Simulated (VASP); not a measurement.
# In3GaAs4 (Amm2) in VASP: further runs

The runs below take In3GaAs4 through single point, with PBE.

Everything below comes from runs of VASP 6.6.1. Logs are shortened: lines on timing, memory, paths and dates and some standing lists are left out, and cuts for length are marked.

## (1) The cell of the first run

It takes space group Amm2 (No. 38, orthorhombic). The conventional cell has a = 4.244 Å, b = 8.489 Å, c = 12.008 Å, α = 90.00°, β = 90.00°, γ = 90.00°. Ga (site symmetry mm2) has 4 As at 2.49 to 2.54 Å within 3.3 Å. Within 3.4 Å of In (site symmetry m) lie 4 As at 2.61 to 2.66 Å. Within 3.4 Å of In (site symmetry mm2) lie 4 As at 2.60 to 2.63 Å. Within 3.3 Å of As (site symmetry mm2) lie 2 Ga at 2.54 Å and 2 In at 2.66 Å. As (site symmetry m) has 1 Ga at 2.49 Å and 3 In at 2.63 to 2.64 Å within 3.3 Å. As (site symmetry mm2) has 4 In at 2.60 to 2.61 Å within 3.4 Å.

## (2) Single point, PBE

INCAR reads:

```
ALGO = Normal
EDIFF = 1E-6
ENCUT = 520
GGA = PE
ISIF = 2
ISMEAR = -1
LASPH = True
LCHARG = False
LREAL = False
LWAVE = False
NBANDS = 46
NELM = 60
PREC = Accurate
SIGMA = 0.02
```

KPOINTS reads:

```
k-points
0
Gamma
  6 4 4
```

POSCAR reads:

```
In3GaAs4
1.0
    4.2435272716      0.0000000000      0.0000000000
    0.0000000000      4.2443310196      6.0041094131
    0.0000000000     -4.2443310196      6.0041094131
Ga In As
1 3 4
Direct
    0.0000000000     -0.0002221109     -0.0002221109
    0.5000000000      0.0008182856      0.4993692728
    0.5000000000      0.4993692728      0.0008182856
    0.0000000000      0.4993331884      0.4993331884
    0.5000000000      0.1154789325      0.1154789325
    0.0000000000      0.1197623392      0.6405098190
    0.0000000000      0.6405098190      0.1197623392
    0.5000000000      0.6249502734      0.6249502734
```

Potentials or basis: VASP PAW PBE potentials, release 64 (Ga_d, In_d, As).

Run with:

```sh
> cat potpaw_PBE.64/Ga_d/POTCAR potpaw_PBE.64/In_d/POTCAR potpaw_PBE.64/As/POTCAR > POTCAR
> mpirun -np 1 vasp_std > vasp.out
```

OUTCAR:

```text
EDIFF = 1E-6
   ENCUT = 520
   GGA = PE
   ISIF = 2
   ISMEAR = -1
   LASPH = True
   LREAL = False
   NELM = 60
   PREC = Accurate

 ion  position               nearest neighbor table
   1  0.000  1.000  1.000-   6 2.49   7 2.49   5 2.54   5 2.54
   2  0.500  0.001  0.499-   8 2.61   6 2.64   6 2.64   5 2.66
   3  0.500  0.499  0.001-   8 2.61   7 2.64   7 2.64   5 2.66
   4  0.000  0.499  0.499-   8 2.60   8 2.60   6 2.63   7 2.63
   5  0.500  0.115  0.115-   1 2.54   1 2.54   3 2.66   2 2.66
   6  0.000  0.120  0.641-   1 2.49   4 2.63   2 2.64   2 2.64
   7  0.000  0.641  0.120-   1 2.49   4 2.63   3 2.64   3 2.64
   8  0.500  0.625  0.625-   4 2.60   4 2.60   2 2.61   3 2.61

  LATTYP: Found a base centered orthorhombic cell.
 ALAT       =     8.4886620392
 B/A-ratio  =     1.4146185548
 C/A-ratio  =     0.4999053151

  Lattice vectors:

 A1 = (   0.0000000000,   4.2443310196,  -6.0041094131)
 A2 = (   0.0000000000,   4.2443310196,   6.0041094131)
 A3 = (   4.2435272716,   0.0000000000,   0.0000000000)

Analysis of symmetry for initial positions (statically):
=====================================================================
 Subroutine PRICEL returns:
 Original cell was already a primitive cell.

 Routine SETGRP: Setting up the symmetry group for a
 base centered orthorhombic supercell.

 Subroutine GETGRP returns: Found  4 space group operations
 (whereof  4 operations were pure point group operations)
 out of a pool of  8 trial point group operations.

The static configuration has the point symmetry C_2v.

Analysis of symmetry for dynamics (positions and initial velocities):
=====================================================================
 Subroutine PRICEL returns:
 Original cell was already a primitive cell.

 Routine SETGRP: Setting up the symmetry group for a
 base centered orthorhombic supercell.

 Subroutine GETGRP returns: Found  4 space group operations
 (whereof  4 operations were pure point group operations)
 out of a pool of  8 trial point group operations.

The dynamic configuration has the point symmetry C_2v.

 Subroutine INISYM returns: Found  4 space group operations
 (whereof  4 operations are pure point group operations),
 and found     1 'primitive' translations

----------------------------------------------------------------------------------------

[... 102 lines left out ...]
   ENCUT  =  520.0 eV  38.22 Ry    6.18 a.u.   7.89 13.67 13.67*2*pi/ulx,y,z
   NELM   =     60;   NELMIN=  2; NELMDL= -5     # of ELM steps
   EDIFF  = 0.1E-05   stopping-criterion for ELM
   LREAL  =      F    real-space projection
   EDIFFG = 0.1E-04   stopping-criterion for IOM
   NSW    =      0    number of steps for IOM
   IBRION =     -1    ionic relax: 0-MD 1-quasi-New 2-CG
   NFREE  =      0    steps in history (QN), initial steepest desc. (CG)
   ISIF   =      2    stress and relaxation
   ISYM   =      2    0-nonsym 1-usesym 2-fastsym
   POTIM  = 0.5000    time-step for ionic-motion
   TEBEG  =    0.0;   TEEND  =   0.0 temperature during run
   PSTRESS=    0.0 pullay stress
   NELECT =      72.0000    total number of electrons
   NUPDOWN=      -1.0000    fix difference up-down
   EMIN   =  10.00;   EMAX   =-10.00  energy-range for DOS
   EFERMI =   0.00;   METHOD = LEGACY
   ISMEAR =    -1;   SIGMA  =   0.02  broadening in eV -4-tet -1-fermi 0-gaus
   EFERMI_NEDOS =   21; number of points for ismear=-14 and -15
   IALGO  =     38    algorithm
   IMIX   =      4    mixing-type and parameters
     AMIX     =   0.40;   BMIX     =  1.00
     AMIX_MAG =   1.60;   BMIX_MAG =  1.00
  volume/ion in A,a.u.               =      27.03       182.44
  Fermi-wavevector in a.u.,A,eV,Ry     =   1.134612  2.144106 17.515385  1.287344
  Thomas-Fermi vector in A             =   2.271316
   LORBIT       =      0    0 simple, 1 ext, 2 COOP (PROOUT), +10 PAW based schemes
   GGA     = PE    functional components
   LHFCALC =     F    Hartree Fock is set to
   AEXX    =    0.0000 exact exchange contribution
   IVDW    =     0    specifies the selected vdW correction
   LEPSILON=     F    determine dielectric tensor
   LRPA    =     F    only Hartree local field effects (RPA)
 non-spin polarized calculation
  energy-cutoff  :      520.00
  volume of cell :      216.28
 maximum number of plane-waves:      5878
 NGX is ok and might be reduce to    32
   NGX = 15   NGY = 27   NGZ = 27

 number of electron      72.0000005 magnetization

 Free energy of the ion-electron system (eV)
  ---------------------------------------------------
  ext. energy  EPLUGINS =         0.00000000
  ---------------------------------------------------
  free energy    TOTEN  =       -31.20880602 eV

  energy without entropy =      -31.20817471  energy(sigma->0) =      -31.20849037

 E-fermi :   4.1710     XC(G=0):  -9.0971

 val. band max:        4.1386217175   @ k =   0.0000   0.0000   0.0000
 cond. band min:       4.1870636272   @ k =   0.0000   0.0000   0.0000
 fundamental gap:      0.0484419097
 Fermi energy:         4.1709553752

 k-point     1 :       0.0000    0.0000    0.0000
  band No.  band energies     occupation
      1     -10.7033      2.00000
      2     -10.6961      2.00000
      3     -10.6578      2.00000
      4     -10.6261      2.00000
      5     -10.6110      2.00000
      6     -10.3561      2.00000
[... 1165 lines left out ...]
     45       9.7951      0.00000
     46       9.8607      0.00000

 [... further k-points ...]
[... 5 lines left out ...]
  --------------------------------------------------------------------------------------
  -------------------------------------------------------------------------------------
  Total        3.0156697      3.0900639      3.0495359      0.0000000      0.0000000      0.0000000
  in kB       22.3398121     22.8909177     22.5906902      0.0000000      0.0000000      0.0000000
  external PRESSURE =      22.6071400 kB  Pullay stress =       0.0000000 kB

 VOLUME and BASIS-vectors are now :
 -----------------------------------------------------------------------------
  energy-cutoff  :      520.00
  volume of cell :      216.28
      direct lattice vectors                 reciprocal lattice vectors
     4.243527272  0.000000000  0.000000000     0.235653016  0.000000000  0.000000000
     0.000000000  4.244331020  6.004109413     0.000000000  0.117804195  0.083276297
     0.000000000 -4.244331020  6.004109413     0.000000000 -0.117804195  0.083276297

 POSITION                                       TOTAL-FORCE (eV/Angst)
 -----------------------------------------------------------------------------------
      0.00000      0.00000     12.00555         0.000000      0.000000      0.043193
      2.12176     -2.11602      3.00318         0.000000      0.042143     -0.002110
      2.12176      2.11602      3.00318         0.000000     -0.042143     -0.002110
      0.00000      0.00000      5.99610         0.000000      0.000000     -0.036621
      2.12176      0.00000      1.38670         0.000000      0.000000      0.002861
      0.00000     -2.21022      4.56476         0.000000      0.013613     -0.005689
      0.00000      2.21022      4.56476         0.000000     -0.013613     -0.005689
      2.12176      0.00000      7.50454         0.000000      0.000000      0.006165
 -----------------------------------------------------------------------------------
    total drift:                                0.000000      0.000000     -0.000084

  FREE ENERGIE OF THE ION-ELECTRON SYSTEM (eV)
  ---------------------------------------------------
  free  energy   TOTEN  =       -31.2088060166 eV

  energy  without entropy=      -31.2081747143  energy(sigma->0) =      -31.20849037
```

stdout:

```text
POSCAR found type information on POSCAR GaInAs
 POSCAR found :  3 types and       8 ions
 scaLAPACK will be used
 LDA part: xc-table for (Slater+PW92), standard interpolation
 POSCAR, INCAR and KPOINTS ok, starting setup
 FFT: planning ... GRIDC
 FFT: planning ... GRID_SOFT
 FFT: planning ... GRID
 WAVECAR not read
 entering main loop
```

Run time: 9.1 min. Hardware: 1 thread of Intel Xeon 8259CL, shared host; peak memory 0.47 GiB.

Results:

```yaml
Free_energy: -31.2088 eV
Pressure: 2.3 GPa
Largest_force: 0.043 eV/Å
Band_gap_on_the_k_mesh: 0.05 eV
```

Forces on the atoms (eV/Å):
```
Ga   0.000  0.000  0.043
In   0.000  0.042 -0.002
In   0.000 -0.042 -0.002
In   0.000  0.000 -0.037
As   0.000  0.000  0.003
As   0.000  0.014 -0.006
As   0.000 -0.014 -0.006
As   0.000  0.000  0.006
```

Levels at points of the mesh, in eV from the valence-band top:
```
           k point  band 34  band 35  band 36  band 37  band 38  band 39
(0.00, 0.00, 0.00)    -0.33     0.00     0.00     0.05     0.86     1.03
(0.50, 0.00, 0.00)    -2.74    -1.18    -0.89     2.31     2.81     4.13
(0.00, 0.50, 0.00)    -0.62    -0.43    -0.43     0.86     1.51     2.10
(0.50, 0.50, 0.00)    -1.74    -1.63    -1.60     2.02     2.05     2.45
(0.00, 0.50, 0.50)    -1.26    -1.04    -0.90     1.83     2.15     2.57
(0.50, 0.50, 0.50)    -0.95    -0.95    -0.83     0.76     0.97     1.59
```

Caveat: spin-orbit coupling is left out, which moves the levels of the heavy elements.

(Continued in part 2 of 2.)
